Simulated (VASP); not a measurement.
# WC (rocksalt type) (Fm-3m) in VASP: single point with LDA

Aim: the single point of WC (rocksalt type) with LDA.

Program: VASP 6.6.1. These are calculated values, not measurements. Logs are shortened: lines on timing, memory, paths and dates and some standing lists are left out, and cuts for length are marked.

## (1) The cell of the first run

It takes space group Fm-3m (No. 225, cubic). The conventional cell has a = 4.013 Å, b = 4.013 Å, c = 4.013 Å, α = 90.00°, β = 90.00°, γ = 90.00°. Within 2.7 Å of W (site symmetry m-3m) lie 6 C at 2.01 Å. Within 2.7 Å of C (site symmetry m-3m) lie 6 W at 2.01 Å.

## (2) Single point, LDA (8.08 Å³/atom)

POSCAR reads:

```
WC
1.0
    0.0000000000      2.0066460044      2.0066460044
    2.0066460044      0.0000000000      2.0066460044
    2.0066460044      2.0066460044      0.0000000000
W C
1 1
Direct
    0.0000000000      0.0000000000      0.0000000000
    0.5000000000      0.5000000000      0.5000000000
```

INCAR.step1 reads:

```
ALGO = Normal ; EDIFF = 1E-6
ENCUT = 520 ; GGA = CA
GGA_COMPAT = F ; ISIF = 2
ISMEAR = -1 ; LASPH = T
LCHARG = T ; LMAXMIX = 4
LORBIT = 11 ; LREAL = F
LWAVE = F ; NBANDS = 16
NEDOS = 2001 ; NELM = 120
PREC = Accurate ; SIGMA = 0.1
```

KPOINTS.step1 reads:

```
k-points
0
Gamma
  17 17 17
```

INCAR.step2 reads:

```
ALGO = Normal ; EDIFF = 1E-6
ENCUT = 520 ; GGA = CA
GGA_COMPAT = F ; ICHARG = 11
ISIF = 2 ; ISMEAR = -5
LASPH = T ; LCHARG = F
LMAXMIX = 4 ; LORBIT = 10
LREAL = F ; LWAVE = F
NEDOS = 2001 ; NELM = 120
PREC = Accurate ; SIGMA = 0.1
```

KPOINTS.step2 reads:

```
k-points
0
Gamma
  26 26 26
```

Potentials or basis: VASP PAW LDA potentials, release 64 (W_sv, C).

Run with:

```bash
> cat potpaw_LDA.64/W_sv/POTCAR potpaw_LDA.64/C/POTCAR > POTCAR
> cp INCAR.step1 INCAR
> cp KPOINTS.step1 KPOINTS
> mpirun -np 1 vasp_std > vasp.out
> cp INCAR.step2 INCAR
> cp KPOINTS.step2 KPOINTS
> mpirun -np 1 vasp_std > vasp.out
```

OUTCAR:

```text
EDIFF = 1E-6
   ENCUT = 520
   GGA = CA
   ICHARG = 11
   ISIF = 2
   ISMEAR = -5
   LASPH = T
   LORBIT = 10
   LREAL = F
   NELM = 120
   PREC = Accurate

 ion  position               nearest neighbor table
   1  0.000  0.000  0.000-   2 2.01   2 2.01   2 2.01   2 2.01   2 2.01   2 2.01
   2  0.500  0.500  0.500-   1 2.01   1 2.01   1 2.01   1 2.01   1 2.01   1 2.01

  LATTYP: Found a face centered cubic cell.
 ALAT       =     4.0132920088

  Lattice vectors:

 A1 = (   0.0000000000,   2.0066460044,   2.0066460044)
 A2 = (   2.0066460044,   0.0000000000,   2.0066460044)
 A3 = (   2.0066460044,   2.0066460044,   0.0000000000)

Analysis of symmetry for initial positions (statically):
=====================================================================
 Subroutine PRICEL returns:
 Original cell was already a primitive cell.

 Routine SETGRP: Setting up the symmetry group for a
 face centered cubic supercell.

 Subroutine GETGRP returns: Found 48 space group operations
 (whereof 48 operations were pure point group operations)
 out of a pool of 48 trial point group operations.

The static configuration has the point symmetry O_h .

Analysis of symmetry for dynamics (positions and initial velocities):
=====================================================================
 Subroutine PRICEL returns:
 Original cell was already a primitive cell.

 Routine SETGRP: Setting up the symmetry group for a
 face centered cubic supercell.

 Subroutine GETGRP returns: Found 48 space group operations
 (whereof 48 operations were pure point group operations)
 out of a pool of 48 trial point group operations.

The dynamic configuration has the point symmetry O_h .

 Subroutine INISYM returns: Found 48 space group operations
 (whereof 48 operations are pure point group operations),
 and found     1 'primitive' translations

----------------------------------------------------------------------------------------

                                     Primitive cell

  volume of cell :      16.1600

  direct lattice vectors                    reciprocal lattice vectors
     0.000000000  2.006646004  2.006646004    -0.249172001  0.249172001  0.249172001
     2.006646004  0.000000000  2.006646004     0.249172001 -0.249172001  0.249172001
     2.006646004  2.006646004  0.000000000     0.249172001  0.249172001 -0.249172001

  length of vectors
     2.837825994  2.837825994  2.837825994     0.431578565  0.431578565  0.431578565

  position of ions in fractional coordinates (direct lattice)
     0.000000000  0.000000000  0.000000000
     0.500000000  0.500000000  0.500000000

  ion indices of the primitive-cell ions
   primitive index   ion index
                 1           1
                 2           2

----------------------------------------------------------------------------------------

 KPOINTS: k-points

Automatic generation of k-mesh.
 Grid dimensions read from file:
 generate k-points for:   26   26   26

 Generating k-lattice:

  Cartesian coordinates                     Fractional coordinates (reciprocal lattice)
    -0.009583538  0.009583538  0.009583538     0.038461538  0.000000000  0.000000000
     0.009583538 -0.009583538  0.009583538     0.000000000  0.038461538  0.000000000
     0.009583538  0.009583538 -0.009583538     0.000000000  0.000000000  0.038461538

  Length of vectors
     0.016599176  0.016599176  0.016599176

  Shift w.r.t. Gamma in fractional coordinates (k-lattice)
     0.000000000  0.000000000  0.000000000

 TETIRR: Found   2360 inequivalent tetrahedra from   105456

 Subroutine IBZKPT returns following result:
 ===========================================

 Found    511 irreducible k-points:

 Following reciprocal coordinates:
            Coordinates               Weight
  0.000000  0.000000  0.000000      1.000000
  0.038462  0.000000  0.000000      8.000000
  0.076923  0.000000  0.000000      8.000000
  0.115385  0.000000  0.000000      8.000000
  0.153846  0.000000  0.000000      8.000000
  0.192308  0.000000  0.000000      8.000000
[... 16 lines left out ...]
  0.346154  0.038462  0.000000     24.000000
  0.384615  0.038462  0.000000     24.000000
 [... further k-points ...]
   k-points           NKPTS =    511   k-points in BZ     NKDIM =    511   number of bands    NBANDS=     13
   number of dos      NEDOS =   2001   number of ions     NIONS =      2
   total plane-waves  NPLWV =  13824
   dimension x,y,z NGX =    24 NGY =   24 NGZ =   24
   dimension x,y,z NGXF=    48 NGYF=   48 NGZF=   48
   ions per type =               1   1
   NGX,Y,Z   is equivalent  to a cutoff of  14.06, 14.06, 14.06 a.u.
   NGXF,Y,Z  is equivalent  to a cutoff of  28.12, 28.12, 28.12 a.u.
 SYSTEM =  unknown system
   PREC   = accura    normal or accurate (medium, high low for compatibility)
   ISTART =      0    job   : 0-new  1-cont  2-samecut
   ICHARG =     11    charge: 1-file 2-atom 10-const
   ISPIN  =      1    spin polarized calculation?
   LNONCOLLINEAR =      F non collinear calculations
   LSORBIT =      F    spin-orbit coupling
   LASPH  =      T    aspherical Exc in radial PAW
   ENCUT  =  520.0 eV  38.22 Ry    6.18 a.u.   5.28  5.28  5.28*2*pi/ulx,y,z
   NELM   =    120;   NELMIN=  2; NELMDL=  0     # of ELM steps
   EDIFF  = 0.1E-05   stopping-criterion for ELM
   LREAL  =      F    real-space projection
   EDIFFG = 0.1E-04   stopping-criterion for IOM
   NSW    =      0    number of steps for IOM
   IBRION =     -1    ionic relax: 0-MD 1-quasi-New 2-CG
   NFREE  =      0    steps in history (QN), initial steepest desc. (CG)
   ISIF   =      2    stress and relaxation
   ISYM   =      2    0-nonsym 1-usesym 2-fastsym
   POTIM  = 0.5000    time-step for ionic-motion
   TEBEG  =    0.0;   TEEND  =   0.0 temperature during run
   PSTRESS=    0.0 pullay stress
   NELECT =      18.0000    total number of electrons
   NUPDOWN=      -1.0000    fix difference up-down
   EMIN   =  10.00;   EMAX   =-10.00  energy-range for DOS
   EFERMI =   0.00;   METHOD = LEGACY
   ISMEAR =    -5;   SIGMA  =   0.10  broadening in eV -4-tet -1-fermi 0-gaus
   EFERMI_NEDOS =   21; number of points for ismear=-14 and -15
   IALGO  =     38    algorithm
   IMIX   =      4    mixing-type and parameters
     AMIX     =   0.40;   BMIX     =  1.00
     AMIX_MAG =   1.60;   BMIX_MAG =  1.00
  volume/ion in A,a.u.               =       8.08        54.53
  Fermi-wavevector in a.u.,A,eV,Ry     =   1.697012  3.206888 39.182732  2.879850
  Thomas-Fermi vector in A             =   2.777770
   LORBIT       =     10    0 simple, 1 ext, 2 COOP (PROOUT), +10 PAW based schemes
   GGA     = CA    functional components
   LHFCALC =     F    Hartree Fock is set to
   AEXX    =    0.0000 exact exchange contribution
   IVDW    =     0    specifies the selected vdW correction
   LEPSILON=     F    determine dielectric tensor
   LRPA    =     F    only Hartree local field effects (RPA)
 non-spin polarized calculation
 Fermi weights with tetrahedron method with Bloechl corrections
  energy-cutoff  :      520.00
  volume of cell :       16.16
 maximum number of plane-waves:       448
 NGX is ok and might be reduce to    24

 number of electron      18.0000000 magnetization

 Free energy of the ion-electron system (eV)
  ---------------------------------------------------
  ext. energy  EPLUGINS =         0.00000000
  ---------------------------------------------------
  free energy    TOTEN  =       -22.21220438 eV

  energy without entropy =      -22.21220438  energy(sigma->0) =      -22.21220438

 E-fermi :  16.7923     XC(G=0): -15.4099

 val. band max:       16.8528438612   @ k =   0.3462   0.0000   0.0000
 cond. band min:      16.5940483654   @ k =   0.1154   0.1154   0.0000
 fundamental gap:     -0.2587954958
 Fermi energy:        16.7922705831

 k-point     1 :       0.0000    0.0000    0.0000
  band No.  band energies     occupation
      1     -58.0694      2.00000
      2     -22.2179      2.00000
      3     -22.2179      2.00000
      4     -22.2179      2.00000
      5      -1.1300      2.00000
      6      12.8797      2.00000
      7      12.8797      2.00000
      8      12.8797      2.00000
      9      15.2054      2.00000
     10      15.2054      2.00000
     11      15.2054      2.00000
     12      15.5543      2.00000
     13      15.5543      2.16491

 k-point     2 :       0.0385    0.0000    0.0000
  band No.  band energies     occupation
      1     -58.0675      2.00000
      2     -22.2432      2.00000
      3     -22.2202      2.00000
      4     -22.2202      2.00000
      5      -1.0678      2.00000
      6      12.6835      2.00000
      7      12.8686      2.00000
      8      12.8686      2.00000
      9      14.4667      2.00000
     10      14.4667      2.00000
     11      15.3193      2.00000
     12      16.4186      1.98660
     13      16.4186      1.20561

 k-point     3 :       0.0769    0.0000    0.0000
  band No.  band energies     occupation
      1     -58.0617      2.00000
      2     -22.3171      2.00000
      3     -22.2269      2.00000
      4     -22.2269      2.00000
      5      -0.8838      2.00000
      6      12.1959      2.00000
      7      12.7026      2.00000
      8      12.7026      2.00000
      9      13.8811      2.00000
     10      13.8811      2.00000
     11      15.5718      2.00000
     12      17.5120     -0.19641
     13      17.5120     -0.00392

 k-point     4 :       0.1154    0.0000    0.0000
  band No.  band energies     occupation
      1     -58.0523      2.00000
      2     -22.4338      2.00000
      3     -22.2378      2.00000
      4     -22.2378      2.00000
      5      -0.5864      2.00000
      6      11.5635      2.00000
      7      12.1639      2.00000
      8      12.1639      2.00000
      9      13.8260      2.00000
     10      13.8260      2.00000
     11      15.8489      2.00000
     12      18.6695      0.00000
     13      18.6695      0.00000

 k-point     5 :       0.1538    0.0000    0.0000
  band No.  band energies     occupation
      1     -58.0399      2.00000
      2     -22.5847      2.00000
      3     -22.2520      2.00000
      4     -22.2520      2.00000
      5      -0.1888      2.00000
      6      10.8713      2.00000
      7      11.4741      2.00000
      8      11.4741      2.00000
      9      14.0866      2.00000
     10      14.0866      2.00000
     11      16.1129      2.00000
     12      19.8743      0.00000
     13      19.8743      0.00000
[... 257 lines left out ...]
 k-point    22 :       0.3077    0.0385    0.0000
  band No.  band energies     occupation
      1     -57.9802      2.00000
      2     -23.2511      2.00000
      3     -22.3419      2.00000
      4     -22.3129      2.00000
      5       1.8648      2.00000
      6       8.2327      2.00000
      7       9.2528      2.00000
      8       9.5053      2.00000
      9      15.5272      2.00000
     10      16.3989      2.08418
     11      17.4375      0.00000
     12      23.7997      0.00000
     13      25.0281      0.00000

 k-point    23 :       0.3462    0.0385    0.0000
  band No.  band energies     occupation
      1     -57.9649      2.00000
      2     -23.4149      2.00000
      3     -22.3570      2.00000
      4     -22.3325      2.00000
      5       2.4778      2.00000
      6       7.6208      2.00000
      7       8.8767      2.00000
      8       9.0727      2.00000
      9      16.1476      2.06852
     10      17.0181      0.18883
     11      17.9223      0.00000
     12      24.9907      0.00000
     13      26.0355      0.00000

 k-point    24 :       0.3846    0.0385    0.0000
  band No.  band energies     occupation
      1     -57.9515      2.00000
      2     -23.5543      2.00000
      3     -22.3687      2.00000
      4     -22.3508      2.00000
      5       3.0841      2.00000
      6       7.0409      2.00000
      7       8.5831      2.00000
      8       8.7185      2.00000
      9      16.7826      1.17435
     10      17.6066      0.00000
     11      18.4967      0.00000
     12      25.3082      0.00000
     13      26.1030      0.00000

 [... further k-points ...]

------------------------ aborting loop because EDIFF is reached ----------------------------------------

  FORCE on cell =-STRESS in cart. coord.  units (eV):
  Direction    XX          YY          ZZ          XY          YZ          ZX
  --------------------------------------------------------------------------------------
  -------------------------------------------------------------------------------------
  Total       15.1380802     15.1380802     15.1380802      0.0000000      0.0000000      0.0000000
  in kB     1500.8562407   1500.8562407   1500.8562407      0.0000000      0.0000000      0.0000000
  external PRESSURE =    1500.8562407 kB  Pullay stress =       0.0000000 kB

 VOLUME and BASIS-vectors are now :
 -----------------------------------------------------------------------------
  energy-cutoff  :      520.00
  volume of cell :       16.16
      direct lattice vectors                 reciprocal lattice vectors
     0.000000000  2.006646004  2.006646004    -0.249172001  0.249172001  0.249172001
     2.006646004  0.000000000  2.006646004     0.249172001 -0.249172001  0.249172001
     2.006646004  2.006646004  0.000000000     0.249172001  0.249172001 -0.249172001

 POSITION                                       TOTAL-FORCE (eV/Angst)
 -----------------------------------------------------------------------------------
      0.00000      0.00000      0.00000         0.000000      0.000000     -0.000000
      2.00665      2.00665      2.00665        -0.000000     -0.000000      0.000000
 -----------------------------------------------------------------------------------
    total drift:                                0.000000     -0.000000     -0.000000

  FREE ENERGIE OF THE ION-ELECTRON SYSTEM (eV)
  ---------------------------------------------------
  free  energy   TOTEN  =       -22.2122043823 eV

  energy  without entropy=      -22.2122043823  energy(sigma->0) =      -22.21220438

 total charge

# of ion       s       p       d       tot
------------------------------------------
    1        2.390   6.604   3.933  12.927
    2        0.906   1.826   0.000   2.732
--------------------------------------------------
tot          3.296   8.430   3.933  15.659
```

Wall time 54 s (1 thread of Intel Xeon 8481C, shared host); peak memory 0.23 GiB.

What came out:

* Valence electrons inside the program's atomic spheres: W 12.93; C 2.73

Levels at points of the mesh, in eV from the Fermi level:
```csv
k point,band 7,band 8,band 9,band 10,band 11,band 12
"(0.00, 0.00, 0.00)",-3.91,-3.91,-1.59,-1.59,-1.59,-1.24
"(0.50, 0.00, 0.00)",-8.69,-8.69,1.69,1.69,3.61,5.40
"(0.50, 0.50, 0.00)",-5.77,-2.76,-2.76,1.46,3.57,3.57
```

Caveat: the highest band is partly filled, so the run has too few bands; spin-orbit coupling is left out, which moves the levels of the heavy elements.
